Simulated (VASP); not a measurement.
# ZrS2 in VASP: single point with revPBE+D3(BJ)

Aim: the single point of ZrS2 with revPBE+D3(BJ).

Program: VASP 6.6.1. These are calculated values, not measurements. Logs are shortened: lines on timing, memory, paths and dates and some standing lists are left out, and cuts for length are marked.

## Step 1: The cell of the first run

The cell holds a sheet with vacuum, 3 atoms: a = 3.635 Å, b = 3.635 Å, c = 29.600 Å, α = 90.00°, β = 90.00°, γ = 120.00°.

## Step 2: Single point, revPBE+D3(BJ)

INCAR reads:

```
SYSTEM = ZrS2
PREC = Accurate ; ENCUT = 400
EDIFF = 1E-6 ; ISMEAR = 0
SIGMA = 0.03 ; LREAL = .FALSE.
LASPH = .TRUE. ; NELM = 120
ALGO = Normal ; ISIF = 2
LWAVE = .FALSE. ; LCHARG = .FALSE.
LDIPOL = .TRUE. ; IDIPOL = 3
DIPOL = 0.5 0.5 0.285 ; GGA = RE
IVDW = 12 ; NBANDS = 19
GGA_COMPAT = .FALSE. ; NELMDL = -8
```

KPOINTS reads:

```
Automatic mesh
0
G
  12 12 1
  0 0 0
```

POSCAR reads:

```
ZrS2
1.0
    3.6345992059      0.0000000000      0.0000000000
   -1.8172996029      3.1476552448      0.0000000000
    0.0000000000      0.0000000000     29.6000000022
S Zr
2 1
Direct
    0.3333333333      0.6666666667      0.2358581812
    0.6666666667      0.3333333333      0.3350877647
    0.0000000000      0.0000000000      0.2854729730
```

Potentials or basis: VASP PAW PBE potentials, release 64 (S, Zr_sv).

Command:

```sh
$ cat potpaw_PBE.64/S/POTCAR potpaw_PBE.64/Zr_sv/POTCAR > POTCAR
$ mpirun -np 1 vasp_std > vasp.out
```

OUTCAR:

```text
SYSTEM = ZrS2
   PREC = Accurate
   ENCUT = 400
   EDIFF = 1E-6
   ISMEAR = 0
   LREAL = .FALSE.
   LASPH = .TRUE.
   NELM = 120
   ISIF = 2
   GGA = RE
   IVDW = 12
   NELMDL = -8
 IVDW          = 12

 ion  position               nearest neighbor table
   1  0.333  0.667  0.236-   3 2.56   3 2.56   3 2.56
   2  0.667  0.333  0.335-   3 2.56   3 2.56   3 2.56
   3  0.000  0.000  0.285-   2 2.56   2 2.56   2 2.56   1 2.56   1 2.56   1 2.56

  LATTYP: Found a hexagonal cell.
 ALAT       =     3.6345992059
 C/A-ratio  =     8.1439515956

  Lattice vectors:

 A1 = (   3.6345992059,   0.0000000000,   0.0000000000)
 A2 = (  -1.8172996029,   3.1476552448,   0.0000000000)
 A3 = (   0.0000000000,   0.0000000000,  29.6000000022)

Analysis of symmetry for initial positions (statically):
=====================================================================
 Subroutine PRICEL returns:
 Original cell was already a primitive cell.

 Routine SETGRP: Setting up the symmetry group for a
 hexagonal supercell.

 Subroutine GETGRP returns: Found 12 space group operations
 (whereof  6 operations were pure point group operations)
 out of a pool of 24 trial point group operations.

The static configuration has the point symmetry C_3v.
 The point group associated with its full space group is D_3d.

Analysis of symmetry for dynamics (positions and initial velocities):
=====================================================================
 Subroutine PRICEL returns:
 Original cell was already a primitive cell.

 Routine SETGRP: Setting up the symmetry group for a
 hexagonal supercell.

 Subroutine GETGRP returns: Found 12 space group operations
 (whereof  6 operations were pure point group operations)
 out of a pool of 24 trial point group operations.

The dynamic configuration has the point symmetry C_3v.
 The point group associated with its full space group is D_3d.

 Subroutine INISYM returns: Found 12 space group operations
 (whereof  6 operations are pure point group operations),
 and found     1 'primitive' translations

----------------------------------------------------------------------------------------

                                     Primitive cell

  volume of cell :     338.6378

  direct lattice vectors                    reciprocal lattice vectors
     3.634599206  0.000000000  0.000000000     0.275133500  0.158848400  0.000000000
[... 88 lines left out ...]
   ISIF   =      2    stress and relaxation
   ISYM   =      2    0-nonsym 1-usesym 2-fastsym
   POTIM  = 0.5000    time-step for ionic-motion
   TEBEG  =    0.0;   TEEND  =   0.0 temperature during run
   PSTRESS=    0.0 pullay stress
   NELECT =      24.0000    total number of electrons
   NUPDOWN=      -1.0000    fix difference up-down
   EMIN   =  10.00;   EMAX   =-10.00  energy-range for DOS
   EFERMI =   0.00;   METHOD = LEGACY
   ISMEAR =     0;   SIGMA  =   0.03  broadening in eV -4-tet -1-fermi 0-gaus
   EFERMI_NEDOS =   21; number of points for ismear=-14 and -15
   IALGO  =     38    algorithm
   IMIX   =      4    mixing-type and parameters
     AMIX     =   0.40;   BMIX     =  1.00
     AMIX_MAG =   1.60;   BMIX_MAG =  1.00
  volume/ion in A,a.u.               =     112.88       761.75
  Fermi-wavevector in a.u.,A,eV,Ry     =   0.677486  1.280262  6.244895  0.458987
  Thomas-Fermi vector in A             =   1.755108
   LORBIT       =      0    0 simple, 1 ext, 2 COOP (PROOUT), +10 PAW based schemes
   GGA     = RE    functional components
   LHFCALC =     F    Hartree Fock is set to
   AEXX    =    0.0000 exact exchange contribution
   IVDW    =    12    specifies the selected vdW correction
   LEPSILON=     F    determine dielectric tensor
   LRPA    =     F    only Hartree local field effects (RPA)
 non-spin polarized calculation
 Gauss-broadening in eV      SIGMA  =   0.03
  energy-cutoff  :      400.00
  volume of cell :      338.64
 maximum number of plane-waves:      6198
 NGX is ok and might be reduce to    24

 dipolmoment           0.000000      0.000000     -0.000002 electrons x Angstroem

 number of electron      24.0000002 magnetization

 dipolmoment           0.000000      0.000000      0.000004 electrons x Angstroem

 Free energy of the ion-electron system (eV)
  ---------------------------------------------------
  ext. energy  EPLUGINS =         0.00000000
  ---------------------------------------------------
  free energy    TOTEN  =       -20.58807620 eV

  energy without entropy =      -20.58807620  energy(sigma->0) =      -20.58807620

 E-fermi :  -3.8864     XC(G=0):  -2.2533

 val. band max:       -4.1049997081   @ k =   0.0000   0.0000   0.0000
 cond. band min:      -3.0242015205   @ k =   0.5000  -0.0000   0.0000
 fundamental gap:      1.0807981876
 Fermi energy:        -3.8863582275

 k-point     1 :       0.0000    0.0000    0.0000
  band No.  band energies     occupation
      1     -52.9869      2.00000
      2     -31.0531      2.00000
      3     -30.8888      2.00000
      4     -30.8888      2.00000
      5     -16.5628      2.00000
      6     -15.4292      2.00000
[... 395 lines left out ...]
      6     -15.3808      2.00000
[... 11 lines left out ...]
     18       4.5221      0.00000
     19       5.0802      0.00000

------------------------ aborting loop because EDIFF is reached ----------------------------------------

 vacuum level on the upper side and lower side of the slab       (xc-potential included)        -0.007        -0.007

 Edisp (eV)   -1.46288

 E8    (eV) :    -1.0431

  FORCE on cell =-STRESS in cart. coord.  units (eV):
  Direction    XX          YY          ZZ          XY          YZ          ZX
  --------------------------------------------------------------------------------------
  -------------------------------------------------------------------------------------
  Total      -0.05046    -0.05046    -0.04108    -0.00000     0.00000    -0.00000
  in kB      -0.23874    -0.23874    -0.19438    -0.00000     0.00000    -0.00000
  external pressure =       -0.22 kB  Pullay stress =        0.00 kB

 VOLUME and BASIS-vectors are now :
 -----------------------------------------------------------------------------
  energy-cutoff  :      400.00
  volume of cell :      338.64
      direct lattice vectors                 reciprocal lattice vectors
     3.634599206  0.000000000  0.000000000     0.275133500  0.158848400  0.000000000
    -1.817299603  3.147655245  0.000000000     0.000000000  0.317696800  0.000000000
     0.000000000  0.000000000 29.600000002     0.000000000  0.000000000  0.033783784

 POSITION                                       TOTAL-FORCE (eV/Angst)
 -----------------------------------------------------------------------------------
     -0.00000      2.09844      6.98140         0.000000      0.000000     -0.001269
      1.81730      1.04922      9.91860        -0.000000      0.000000      0.001269
      0.00000      0.00000      8.45000        -0.000000      0.000000     -0.000000
 -----------------------------------------------------------------------------------
    total drift:                                0.000000     -0.000000      0.000072

  FREE ENERGIE OF THE ION-ELECTRON SYSTEM (eV)
  ---------------------------------------------------
  free  energy   TOTEN  =       -22.0509541520 eV

  energy  without entropy=      -22.0509541520  energy(sigma->0) =      -22.05095415

 vacuum level on the upper side and lower side of the slab         2.179         2.180
```

OSZICAR:

```text
N       E                     dE             d eps       ncg     rms          rms(c)
DAV:   1     0.131825110645E+03    0.13183E+03   -0.93857E+03   970   0.753E+02
DAV:   2    -0.471933122361E+01   -0.13654E+03   -0.13416E+03   983   0.185E+02
DAV:   3    -0.221898666950E+02   -0.17471E+02   -0.17422E+02  1307   0.565E+01
DAV:   4    -0.226471743482E+02   -0.45731E+00   -0.45645E+00  1049   0.866E+00
[... 17 lines left out ...]
DAV:  22    -0.205880598976E+02   -0.18807E-04   -0.80776E-07   738   0.243E-03    0.675E-04
DAV:  23    -0.205880708610E+02   -0.10963E-04   -0.45102E-07   807   0.195E-03    0.639E-04
DAV:  24    -0.205880736022E+02   -0.27412E-05   -0.37508E-08   756   0.748E-04    0.321E-04
DAV:  25    -0.205880755477E+02   -0.19456E-05   -0.36540E-08   712   0.530E-04    0.174E-04
DAV:  26    -0.205880762015E+02   -0.65375E-06   -0.55082E-09   634   0.255E-04
   1 F= -.22050954E+02 E0= -.22050954E+02  d E =-.201070E-26
```

stdout:

```text
POSCAR found type information on POSCAR S Zr
 POSCAR found :  2 types and       3 ions
 scaLAPACK will be used
 -----------------------------------------------------------------------------
|                                                                             |
|                                                                             |
|     You enforced a specific xc type in the INCAR file but a different       |
|     I HOPE YOU KNOW WHAT YOU ARE DOING!                                     |
|                                                                             |
 -----------------------------------------------------------------------------

 LDA part: xc-table for (Slater+PW92), standard interpolation
 POSCAR, INCAR and KPOINTS ok, starting setup
 FFT: planning ... GRIDC
 FFT: planning ... GRID_SOFT
 FFT: planning ... GRID
 WAVECAR not read
 entering main loop
```

Wall time 1.9 min (1 thread of Intel Xeon Platinum 8375C at 2.90GHz (Ice Lake), shared host); peak memory 0.36 GiB.

What came out:

- Free energy: -22.0510 eV
- Band gap on the k mesh: 1.08 eV (least direct gap 1.71 eV)
- Dispersion energy per atom: -0.488 eV

Levels at points of the mesh, in eV from the valence-band top:
```csv
k point,band 10,band 11,band 12,band 13,band 14,band 15
"(0.00, 0.00, 0.00)",-0.91,0.00,0.00,1.71,1.71,2.55
"(0.50, 0.00, 0.00)",-2.34,-1.22,-0.92,1.08,3.50,3.85
```

Caveat: the PAW data sets were made with another functional, which shifts forces and pressure a little.
